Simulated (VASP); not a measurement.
Write the native input for VASP 6.6.1 that does the following.

| Item | Value |
| --- | --- |
| Task | single point |
| Functional | PBE |
| Potentials or basis | VASP PAW PBE potentials, release 64 (Pa, Te) |
| Cutoff | 520 eV |
| k mesh | 10 × 10 × 10 |
| Occupations | gaussian, width 0.05 eV |
| Spin | non-collinear spin, typed start, spin-orbit coupling |
| Starting moments | [[2.0, 0.0, 0.0], [0.0, 0.0, 0.0]] μB |
| Dipole correction | no |
| Further INCAR settings | ALGO = Normal; EDIFF = 1e-07; NBANDS = 31 |

The structure of PaTe lies in POSCAR:

```
PaTe
1.0
    0.0000000000      3.0711137208      3.0711137208
    3.0711137208      0.0000000000      3.0711137208
    3.0711137208      3.0711137208      0.0000000000
Pa Te
1 1
Direct
    0.5000000000      0.5000000000      0.5000000000
    0.0000000000      0.0000000000      0.0000000000
```

These files were run (other wordings do the same):

INCAR

```
PREC = Accurate
ENCUT = 520
EDIFF = 1E-7
ISMEAR = 0
SIGMA = 0.05
LREAL = False
LASPH = True
NELM = 150
ALGO = Normal
ISIF = 2
LWAVE = False
LCHARG = False
MAGMOM = 2 0 0 0 0 0
LORBIT = 11
LSORBIT = True
GGA_COMPAT = False
LORBMOM = True
LMAXMIX = 6
GGA = PE
NBANDS = 31
```

KPOINTS

```
Automatic mesh
0
Gamma
  10 10 10
```

Potentials or basis: VASP PAW PBE potentials, release 64 (Pa, Te).

Run with:

```console
$ cat potpaw_PBE.64/Pa/POTCAR potpaw_PBE.64/Te/POTCAR > POTCAR
$ mpirun -np 1 vasp_ncl > vasp.out
```

It gave:

| Quantity | Value |
| --- | --- |
| Pressure | 0.5 GPa |
| Net moment | 0.52 μB per cell |
| Valence electrons inside the program's atomic spheres | Pa 10.64; Te 3.54 |

Wall time 7.7 min on 1 thread of Intel(R) Xeon(R) 6975P-C (Granite Rapids) (shared host), peak memory 0.59 GiB.
